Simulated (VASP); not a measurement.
Wanted: the native input for a VASP 6.6.1 run.

```yaml
Task: single point
Functional: PBE
Potentials_or_basis: VASP PAW PBE potentials, release 64 (Si)
Cutoff: 400 eV
k_mesh: 2 × 2 × 2
Occupations: fermi-dirac, width 0.05 eV
Spin: no spin polarisation
Dipole_correction: no
Further_INCAR_settings: ALGO = Normal; EDIFF = 1e-06; NBANDS = 48
```

The structure of Si (a cell with a defect) lies in POSCAR:

```
Si
1.0
    0.0000000000      5.4300000000      5.4300000000
    5.4300000000      0.0000000000      5.4300000000
    5.4300000000      5.4300000000      0.0000000000
Si
17
Direct
    0.0188581952     -0.0213627993      0.0273664825
    0.1840239411      0.0483701657      0.1682965009
    0.0277992634     -0.0950184162      0.5544843462
    0.0845856354      0.1449355433      0.6557458564
    0.0280294659      0.4275138122      0.0794475138
    0.1656537753      0.6256353591      0.0930202578
    0.0397513812      0.4987016575      0.4855524862
    0.1279005525      0.5352670350      0.6984898711
    0.5460957643     -0.0110497238     -0.0037016575
    0.6299079190      0.0912154696      0.1858379374
    0.3801012891     -0.1085911602      0.4695672192
    0.6486556169      0.0921546961      0.6298158379
    0.5174585635      0.4488213628      0.0347697974
    0.6440423573      0.6102117864      0.1276151013
    0.5167587477      0.4663904236      0.5258931860
    0.6706445672      0.5827992634      0.6347329650
    0.4245580110      0.9238950276      0.7284254144
```

One way to write it, as run:

INCAR

```
SYSTEM = Si
  PREC = Accurate
  ENCUT = 400
  EDIFF = 1E-6
  ISMEAR = -1
  SIGMA = 0.05
  LREAL = .FALSE.
  LASPH = .TRUE.
  NELM = 120
  ALGO = Normal
  ISIF = 2
  LWAVE = .FALSE.
  LCHARG = .FALSE.
  GGA = PE
  NBANDS = 48
  GGA_COMPAT = .FALSE.
```

KPOINTS

```
Automatic mesh
0
G
  2 2 2
  0 0 0
```

Potentials or basis: VASP PAW PBE potentials, release 64 (Si).

Run with:

```console
$ cat potpaw_PBE.64/Si/POTCAR > POTCAR
$ mpirun -np 1 vasp_std > vasp.out
```

Results of the run:

The pressure is 2.8 GPa. The largest force is 2.035 eV/Å and the band gap on the k mesh is zero (bands 34 and 35 overlap by 0.16 eV).

Caveat: the k points lie up to 0.50 Å⁻¹ apart; the atoms stand as in a frame of molecular dynamics.

Run time: 2 min on 1 thread of Intel Xeon 8481C, with other jobs on the host, peak memory 0.34 GiB.
